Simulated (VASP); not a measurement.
Here is a VASP 6.6.1 calculation.

Contents of INCAR:

```
PREC = Accurate
ENCUT = 500
EDIFF = 1E-6
ISMEAR = 0
SIGMA = 0.05
LREAL = F
LASPH = T
NELM = 120
ALGO = Normal
ISIF = 2
LWAVE = F
LCHARG = F
GGA = PE
NBANDS = 11
GGA_COMPAT = F
```

KPOINTS

```
regular mesh
0
Gamma
  10 10 10
```

The input POSCAR:

```
Si
1.0
    0.0000000000      2.7348811941      2.7348811941
    2.7348811941      0.0000000000      2.7348811941
    2.7348811941      2.7348811941      0.0000000000
Si
2
Direct
    0.5000000000      0.5000000000      0.5000000000
    0.7500000000      0.7500000000      0.7500000000
```

Potentials or basis: VASP PAW PBE potentials, release 64 (Si).

Launch:

```sh
$ cat potpaw_PBE.64/Si/POTCAR > POTCAR
$ mpirun -np 1 vasp_std > vasp.out
```

Q: What does it give for the pressure?

A: -0.1 GPa.

Q: What does it give for the band gap on the k mesh?

A: 0.62 eV (least direct gap 2.56 eV).

A k mesh can miss the band edges. PBE gaps usually lie below the measured ones, often by a third to a half.

The PBE single point behind this (2 atoms in its input) took 11 s of wall time on one MPI rank of AMD EPYC 7R13 (Zen 3). The host was shared, so the time is rough.
